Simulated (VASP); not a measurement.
# Si (P6/mmm) in VASP: further runs

Runs on Si. Level: RPBE. Tasks: single point, relaxation of cell and atoms.

Program: VASP 6.6.1. These are calculated values, not measurements. Logs are shortened: lines on timing, memory, paths and dates and some standing lists are left out, and cuts for length are marked.

## Step 1: The cell of the first run

It takes space group P6/mmm (No. 191, hexagonal). Conventional cell: a = 4.494 Å, b = 4.494 Å, c = 2.573 Å, α = 90.00°, β = 90.00°, γ = 120.00°. Si (site symmetry 6/mmm) has 14 Si at 2.57 to 2.90 Å within 3.4 Å. Within 3.4 Å of Si (site symmetry -6m2) lie 11 Si at 2.57 to 2.90 Å.

This isn't the form of Si at room conditions, which is diamond.

## Step 2: Single point, RPBE

INCAR reads:

```
SYSTEM = Si
PREC = Accurate
ENCUT = 500
EDIFF = 1E-6
ISMEAR = -1
SIGMA = 0.1
LREAL = .False.
LASPH = .True.
NELM = 120
ALGO = Normal
ISIF = 2
LWAVE = .False.
LCHARG = .True.
GGA = RP
LELF = .True.
LVHAR = .True.
NBANDS = 13
GGA_COMPAT = .False.
```

KPOINTS reads:

```
regular mesh
0
Gamma
  8 8 12
  0 0 0
```

POSCAR reads:

```
Si
1.0
    4.4941894212      0.0000000000      0.0000000000
   -2.2470947106      3.8920822081      0.0000000000
    0.0000000000      0.0000000000      2.5728021534
Si
3
Direct
    0.0000000000      0.0000000000      0.0000000000
    0.3333333333      0.6666666667      0.5000000000
    0.6666666667      0.3333333333      0.5000000000
```

Potentials or basis: VASP PAW PBE potentials, release 64 (Si).

Started as:

```console
> cat potpaw_PBE.64/Si/POTCAR > POTCAR
> mpirun -np 1 vasp_std > vasp.out
```

OUTCAR:

```text
SYSTEM = Si
   PREC = Accurate
   ENCUT = 500
   EDIFF = 1E-6
   ISMEAR = -1
   LREAL = .False.
   LASPH = .True.
   NELM = 120
   ISIF = 2
   GGA = RP

 ion  position               nearest neighbor table
   1  0.000  0.000  0.000-   2 2.90   3 2.90   2 2.90   3 2.90   2 2.90   2 2.90   3 2.90   3 2.90
                             3 2.90   3 2.90   2 2.90   2 2.90
   2  0.333  0.667  0.500-   3 2.59   3 2.59   3 2.59   1 2.90   1 2.90   1 2.90   1 2.90   1 2.90
                             1 2.90
   3  0.667  0.333  0.500-   2 2.59   2 2.59   2 2.59   1 2.90   1 2.90   1 2.90   1 2.90   1 2.90
                             1 2.90

  LATTYP: Found a hexagonal cell.
 ALAT       =     4.4941894212
 C/A-ratio  =     0.5724730118

  Lattice vectors:

 A1 = (   4.4941894212,   0.0000000000,   0.0000000000)
 A2 = (  -2.2470947106,   3.8920822081,   0.0000000000)
 A3 = (   0.0000000000,   0.0000000000,   2.5728021534)

Analysis of symmetry for initial positions (statically):
=====================================================================
 Subroutine PRICEL returns:
 Original cell was already a primitive cell.

 Routine SETGRP: Setting up the symmetry group for a
 hexagonal supercell.

 Subroutine GETGRP returns: Found 24 space group operations
 (whereof 24 operations were pure point group operations)
 out of a pool of 24 trial point group operations.

The static configuration has the point symmetry D_6h.

Analysis of symmetry for dynamics (positions and initial velocities):
=====================================================================
 Subroutine PRICEL returns:
 Original cell was already a primitive cell.

 Routine SETGRP: Setting up the symmetry group for a
 hexagonal supercell.

 Subroutine GETGRP returns: Found 24 space group operations
 (whereof 24 operations were pure point group operations)
 out of a pool of 24 trial point group operations.

The dynamic configuration has the point symmetry D_6h.

 Subroutine INISYM returns: Found 24 space group operations
 (whereof 24 operations are pure point group operations),
 and found     1 'primitive' translations

----------------------------------------------------------------------------------------

                                     Primitive cell

  volume of cell :      45.0028

  direct lattice vectors                    reciprocal lattice vectors
     4.494189421  0.000000000  0.000000000     0.222509535  0.128465940  0.000000000
    -2.247094711  3.892082208  0.000000000     0.000000000  0.256931880  0.000000000
     0.000000000  0.000000000  2.572802153     0.000000000  0.000000000  0.388681267

  length of vectors
     4.494189421  4.494189421  2.572802153     0.256931880  0.256931880  0.388681267

  position of ions in fractional coordinates (direct lattice)
     0.000000000  0.000000000  0.000000000
     0.333333333  0.666666667  0.500000000
     0.666666667  0.333333333  0.500000000

  ion indices of the primitive-cell ions
   primitive index   ion index
                 1           1
                 2           2
                 3           3

----------------------------------------------------------------------------------------

 KPOINTS: regular mesh

Automatic generation of k-mesh.
 Grid dimensions read from file:
 generate k-points for:    8    8   12

 Generating k-lattice:

  Cartesian coordinates                     Fractional coordinates (reciprocal lattice)
     0.027813692  0.016058243  0.000000000     0.125000000  0.000000000  0.000000000
     0.000000000  0.032116485  0.000000000     0.000000000  0.125000000  0.000000000
     0.000000000  0.000000000  0.032390106     0.000000000  0.000000000  0.083333333

  Length of vectors
     0.032116485  0.032116485  0.032390106

  Shift w.r.t. Gamma in fractional coordinates (k-lattice)
     0.000000000  0.000000000  0.000000000

 Subroutine IBZKPT returns following result:
 ===========================================

 Found     70 irreducible k-points:

 Following reciprocal coordinates:
            Coordinates               Weight
  0.000000  0.000000  0.000000      1.000000
  0.125000  0.000000  0.000000      6.000000
  0.250000  0.000000  0.000000      6.000000
  0.375000  0.000000  0.000000      6.000000
  0.500000  0.000000  0.000000      3.000000
  0.125000  0.125000  0.000000      6.000000
[... 16 lines left out ...]
  0.250000  0.000000  0.166667     12.000000
  0.375000  0.000000  0.166667     12.000000
 [... further k-points ...]
   k-points           NKPTS =     70   k-points in BZ     NKDIM =     70   number of bands    NBANDS=     13
   number of dos      NEDOS =    301   number of ions     NIONS =      3
   total plane-waves  NPLWV =  25920
   dimension x,y,z NGX =    36 NGY =   36 NGZ =   20
   dimension x,y,z NGXF=    72 NGYF=   72 NGZF=   40
   ions per type =               3
   NGX,Y,Z   is equivalent  to a cutoff of  13.32, 13.32, 12.92 a.u.
   NGXF,Y,Z  is equivalent  to a cutoff of  26.63, 26.63, 25.85 a.u.
 SYSTEM =  Si
   PREC   = accura    normal or accurate (medium, high low for compatibility)
   ISTART =      0    job   : 0-new  1-cont  2-samecut
   ICHARG =      2    charge: 1-file 2-atom 10-const
   ISPIN  =      1    spin polarized calculation?
   LNONCOLLINEAR =      F non collinear calculations
   LSORBIT =      F    spin-orbit coupling
   LASPH  =      T    aspherical Exc in radial PAW
   ENCUT  =  500.0 eV  36.75 Ry    6.06 a.u.   8.19  8.19  4.69*2*pi/ulx,y,z
   NELM   =    120;   NELMIN=  2; NELMDL= -5     # of ELM steps
   EDIFF  = 0.1E-05   stopping-criterion for ELM
   LREAL  =      F    real-space projection
   EDIFFG = 0.1E-04   stopping-criterion for IOM
   NSW    =      0    number of steps for IOM
   IBRION =     -1    ionic relax: 0-MD 1-quasi-New 2-CG
   NFREE  =      0    steps in history (QN), initial steepest desc. (CG)
   ISIF   =      2    stress and relaxation
   ISYM   =      2    0-nonsym 1-usesym 2-fastsym
   POTIM  = 0.5000    time-step for ionic-motion
   TEBEG  =    0.0;   TEEND  =   0.0 temperature during run
   PSTRESS=    0.0 pullay stress
   NELECT =      12.0000    total number of electrons
   NUPDOWN=      -1.0000    fix difference up-down
   EMIN   =  10.00;   EMAX   =-10.00  energy-range for DOS
   EFERMI =   0.00;   METHOD = LEGACY
   ISMEAR =    -1;   SIGMA  =   0.10  broadening in eV -4-tet -1-fermi 0-gaus
   EFERMI_NEDOS =   21; number of points for ismear=-14 and -15
   IALGO  =     38    algorithm
   IMIX   =      4    mixing-type and parameters
     AMIX     =   0.40;   BMIX     =  1.00
     AMIX_MAG =   1.60;   BMIX_MAG =  1.00
  volume/ion in A,a.u.               =      15.00       101.23
  Fermi-wavevector in a.u.,A,eV,Ry     =   1.053712  1.991227 15.106675  1.110309
  Thomas-Fermi vector in A             =   2.188844
   LORBIT       =      0    0 simple, 1 ext, 2 COOP (PROOUT), +10 PAW based schemes
   GGA     = RP    functional components
   LHFCALC =     F    Hartree Fock is set to
   AEXX    =    0.0000 exact exchange contribution
   IVDW    =     0    specifies the selected vdW correction
   LEPSILON=     F    determine dielectric tensor
   LRPA    =     F    only Hartree local field effects (RPA)
 non-spin polarized calculation
  energy-cutoff  :      500.00
  volume of cell :       45.00
 maximum number of plane-waves:      1162
 NGX is ok and might be reduce to    36

 number of electron      11.9999999 magnetization

 Free energy of the ion-electron system (eV)
  ---------------------------------------------------
  ext. energy  EPLUGINS =         0.00000000
  ---------------------------------------------------
  free energy    TOTEN  =       -13.91051105 eV

  energy without entropy =      -13.86793866  energy(sigma->0) =      -13.88922486

 E-fermi :   9.6046     XC(G=0): -11.0264

 val. band max:        9.5951626274   @ k =   0.1250   0.0000   0.3333
 cond. band min:       9.6205766737   @ k =   0.3750   0.1250   0.1667
 fundamental gap:      0.0254140462
 Fermi energy:         9.6046355557

 k-point     1 :       0.0000    0.0000    0.0000
  band No.  band energies     occupation
      1      -4.3618      2.00000
      2       4.2499      2.00000
      3       4.4385      2.00000
      4       5.3404      2.00000
      5       5.3404      2.00000
      6       5.4182      2.00000
      7       5.4182      2.00000
      8      15.8179      0.00000
      9      17.1881      0.00000
     10      20.1102      0.00000
     11      20.1102      0.00000
     12      21.6139      0.00000
     13      21.9603      0.00000

 k-point     2 :       0.1250    0.0000    0.0000
  band No.  band energies     occupation
      1      -4.2122      2.00000
      2       2.7957      2.00000
      3       3.6160      2.00000
      4       4.3839      2.00000
      5       6.0551      2.00000
      6       6.6556      2.00000
      7       7.5064      2.00000
      8      15.9453      0.00000
      9      17.1631      0.00000
     10      18.6354      0.00000
     11      19.0434      0.00000
     12      21.4662      0.00000
     13      21.6982      0.00000

 k-point     3 :       0.2500    0.0000    0.0000
  band No.  band energies     occupation
      1      -3.7639      2.00000
      2       0.9455      2.00000
      3       2.9132      2.00000
      4       3.6727      2.00000
      5       7.5642      2.00000
      6       8.2075      2.00000
      7      10.1142      0.01218
      8      15.8252      0.00000
      9      16.3267      0.00000
     10      16.8158      0.00000
     11      17.8950      0.00000
     12      20.2246      0.00000
     13      21.3446      0.00000
[... 305 lines left out ...]
 k-point    23 :       0.2500    0.0000    0.1667
  band No.  band energies     occupation
      1      -3.1575      2.00000
      2       1.5386      2.00000
      3       3.5074      2.00000
      4       4.2437      2.00000
      5       8.1109      2.00000
      6       8.7603      1.99957
      7      10.6096      0.00009
      8      10.9065      0.00000
      9      15.4090      0.00000
     10      16.0981      0.00000
     11      16.8240      0.00000
     12      17.3808      0.00000
     13      19.2433      0.00000

 k-point    24 :       0.3750    0.0000    0.1667
  band No.  band energies     occupation
      1      -2.4149      2.00000
      2      -0.0585      2.00000
      3       3.0783      2.00000
      4       3.8174      2.00000
      5       9.8500      0.15839
      6      10.5595      0.00014
      7      11.5248      0.00000
      8      12.9180      0.00000
      9      14.0889      0.00000
     10      14.5271      0.00000
     11      14.7992      0.00000
     12      16.8234      0.00000
     13      18.3795      0.00000

 [... further k-points ...]

------------------------ aborting loop because EDIFF is reached ----------------------------------------

  FORCE on cell =-STRESS in cart. coord.  units (eV):
  Direction    XX          YY          ZZ          XY          YZ          ZX
  --------------------------------------------------------------------------------------
  -------------------------------------------------------------------------------------
  Total       -0.1030762     -0.1030762     -0.1167933      0.0000000      0.0000000     -0.0000000
  in kB       -3.6696886     -3.6696886     -4.1580425      0.0000000      0.0000000     -0.0000000
  external PRESSURE =      -3.8324732 kB  Pullay stress =       0.0000000 kB

 VOLUME and BASIS-vectors are now :
 -----------------------------------------------------------------------------
  energy-cutoff  :      500.00
  volume of cell :       45.00
      direct lattice vectors                 reciprocal lattice vectors
     4.494189421  0.000000000  0.000000000     0.222509535  0.128465940  0.000000000
    -2.247094711  3.892082208  0.000000000     0.000000000  0.256931880  0.000000000
     0.000000000  0.000000000  2.572802153     0.000000000  0.000000000  0.388681267

 POSITION                                       TOTAL-FORCE (eV/Angst)
 -----------------------------------------------------------------------------------
      0.00000      0.00000      0.00000         0.000000      0.000000     -0.000000
     -0.00000      2.59472      1.28640         0.000000     -0.000000      0.000000
      2.24709      1.29736      1.28640        -0.000000      0.000000     -0.000000
 -----------------------------------------------------------------------------------
    total drift:                               -0.000000     -0.000000     -0.000000

  FREE ENERGIE OF THE ION-ELECTRON SYSTEM (eV)
  ---------------------------------------------------
  free  energy   TOTEN  =       -13.9105110522 eV

  energy  without entropy=      -13.8679386603  energy(sigma->0) =      -13.88922486
```

It took 26 s on 1 thread of AMD EPYC 7R43 (Zen 3), shared host; peak memory 0.14 GiB.

Results:

- Free energy: -13.9105 eV
- Pressure: -0.4 GPa
- Band gap on the k mesh: zero (bands 6 and 7 overlap by 6.35 eV)

Levels at points of the mesh, in eV from the Fermi level:
```
           k point  band 3  band 4  band 5  band 6  band 7  band 8  band 9  band 10
(0.00, 0.00, 0.00)   -5.17   -4.26   -4.26   -4.19   -4.19    6.21    7.58    10.51
(0.50, 0.00, 0.00)   -7.27   -6.50    1.68    1.83    2.35    2.66    5.43     7.25
(0.00, 0.00, 0.50)   -0.79   -0.64   -0.49   -0.49    0.22    0.97    0.97     1.03
(0.50, 0.00, 0.50)   -5.88   -5.75   -2.13   -2.06   -1.96   -0.54    5.59     5.60
```

Caveat: the PAW data sets were made with another functional, which shifts forces and pressure a little.

## Step 3: Relaxation of cell and atoms, RPBE

INCAR reads:

```
PREC = Accurate
ENCUT = 500
EDIFF = 1E-7
ISMEAR = -1
SIGMA = 0.1
LREAL = False
LASPH = True
NELM = 120
ALGO = Normal
ISIF = 3
LWAVE = False
LCHARG = False
GGA = RP
IBRION = 2
NSW = 80
EDIFFG = -0.01
GGA_COMPAT = False
NELMIN = 4
```

KPOINTS reads:

```
regular mesh
0
Gamma
  8 8 12
```

POSCAR reads:

```
Si
1.0
    4.3942991671      0.0000000000      0.0000000000
   -2.1971495836      3.8055747106      0.0000000000
    0.0000000000      0.0000000000      2.6937053894
Si
3
Direct
    0.0000000000      0.0000000000      0.0000000000
    0.3333333333      0.6666666667      0.5000000000
    0.6666666667      0.3333333333      0.5000000000
```

Potentials or basis: VASP PAW PBE potentials, release 64 (Si).

Started as:

```console
> cat potpaw_PBE.64/Si/POTCAR > POTCAR
> mpirun -np 1 vasp_std > vasp.out
```

OUTCAR:

```text
PREC = Accurate
   ENCUT = 500
   EDIFF = 1E-7
   ISMEAR = -1
   LREAL = False
   LASPH = True
   NELM = 120
   ISIF = 3
   GGA = RP
   IBRION = 2
   NSW = 80
   EDIFFG = -0.01
   NELMIN = 4

 ion  position               nearest neighbor table
   1  0.000  0.000  0.000-   2 2.87   3 2.87   2 2.87   3 2.87   3 2.87   3 2.87   2 2.87   2 2.87
                             3 2.87   3 2.87   2 2.87   2 2.87
   2  0.333  0.667  0.500-   3 2.54   3 2.54   3 2.54   1 2.87   1 2.87   1 2.87   1 2.87   1 2.87
                             1 2.87
   3  0.667  0.333  0.500-   2 2.54   2 2.54   2 2.54   1 2.87   1 2.87   1 2.87   1 2.87   1 2.87
                             1 2.87

  LATTYP: Found a hexagonal cell.
 ALAT       =     4.3942991671
 C/A-ratio  =     0.6130000000

  Lattice vectors:

 A1 = (   4.3942991671,   0.0000000000,   0.0000000000)
[... 611 lines left out ...]
--------------------------------------- Ionic step        8  -------------------------------------------

 number of electron      12.0000000 magnetization

------------------------ aborting loop because EDIFF is reached ----------------------------------------
[... 69 lines left out ...]
--------------------------------------- Ionic step       10  -------------------------------------------

 number of electron      11.9999999 magnetization

 Free energy of the ion-electron system (eV)
  ---------------------------------------------------
  ext. energy  EPLUGINS =         0.00000000
  ---------------------------------------------------
  free energy    TOTEN  =       -13.91071840 eV

  energy without entropy =      -13.86824867  energy(sigma->0) =      -13.88948353

 E-fermi :   9.6614     XC(G=0): -11.0438

 val. band max:        9.6486820365   @ k =   0.1250   0.0000   0.3333
 cond. band min:       9.6785212733   @ k =   0.3750   0.1250   0.1667
 fundamental gap:      0.0298392368
 Fermi energy:         9.6613704321

 k-point     1 :       0.0000    0.0000    0.0000
  band No.  band energies     occupation
      1      -4.3451      2.00000
      2       4.3101      2.00000
      3       4.4986      2.00000
      4       5.3760      2.00000
      5       5.3760      2.00000
      6       5.4535      2.00000
      7       5.4535      2.00000
      8      15.8936      0.00000
      9      17.2520      0.00000
     10      20.2185      0.00000
[... 329 lines left out ...]
  FREE ENERGIE OF THE ION-ELECTRON SYSTEM (eV)
  ---------------------------------------------------
  free  energy   TOTEN  =       -13.9107183954 eV

  energy  without entropy=      -13.8682486675  energy(sigma->0) =      -13.88948353

 reached required accuracy - stopping structural energy minimisation
```

Wall time 94 s (1 thread of AMD EPYC 7R43 (Zen 3), shared host); peak memory 0.13 GiB.

What came out:

```yaml
Free_energy: -13.9107 eV
Relaxed_volume: 14.94 Å³/atom
Relaxed_cell: a = 4.488 Å, b = 4.488 Å, c = 2.569 Å, α = 90.00°, β = 90.00°, γ = 120.00°
Space_group_after_relaxing_to_0.1_Å: P6/mmm (No. 191)
Energy_gained_by_relaxing: 17.1 meV/atom
Ionic_steps: 10
Pressure_after_relaxing: 0.0 GPa
Band_gap_on_the_k_mesh: zero (bands 6 and 7 overlap by 6.37 eV)
```

The path:
```
step  energy change (eV)  largest force (eV/Å)  pressure (GPa)  volume (Å³)
   1              0.0000                0.0000           -0.83        45.05
   2             -0.0134                0.0000            0.21        44.54
   3             -0.0290                0.0000            4.10        43.00
   4             -0.0331                0.0000            2.07        43.73
   5             -0.0349                0.0000            2.72        43.48
   6             -0.0388                0.0000            2.72        43.51
   7             -0.0407                0.0000            2.77        43.56
   8             -0.0451                0.0000            2.09        43.85
   9             -0.0512                0.0000            0.17        44.73
  10             -0.0512                0.0000            0.01        44.81
```

Final structure:
```
CELL_PARAMETERS angstrom
4.48751 0.00000 0.00000
-2.24376 3.88630 0.00000
0.00000 0.00000 2.56933
ATOMIC_POSITIONS crystal
Si 0.00000 0.00000 0.00000
Si 0.33333 0.66667 0.50000
Si 0.66667 0.33333 0.50000
```

Levels at points of the mesh, in eV from the Fermi level:
| k point | band 4 | band 5 | band 6 | band 7 | band 8 | band 9 |
| --- | --- | --- | --- | --- | --- | --- |
| (0.00, 0.00, 0.00) | -4.29 | -4.29 | -4.21 | -4.21 | 6.23 | 7.59 |
| (0.50, 0.00, 0.00) | -6.53 | 1.69 | 1.84 | 2.35 | 2.66 | 5.45 |
| (0.00, 0.00, 0.50) | -0.63 | -0.49 | -0.49 | 0.25 | 0.96 | 0.96 |
| (0.50, 0.00, 0.50) | -5.77 | -2.12 | -2.07 | -1.96 | -0.56 | 5.62 |

Caveat: the PAW data sets were made with another functional, which shifts forces and pressure a little.

The gap in the log of VASP goes by the Fermi energy; the results here count the filled bands.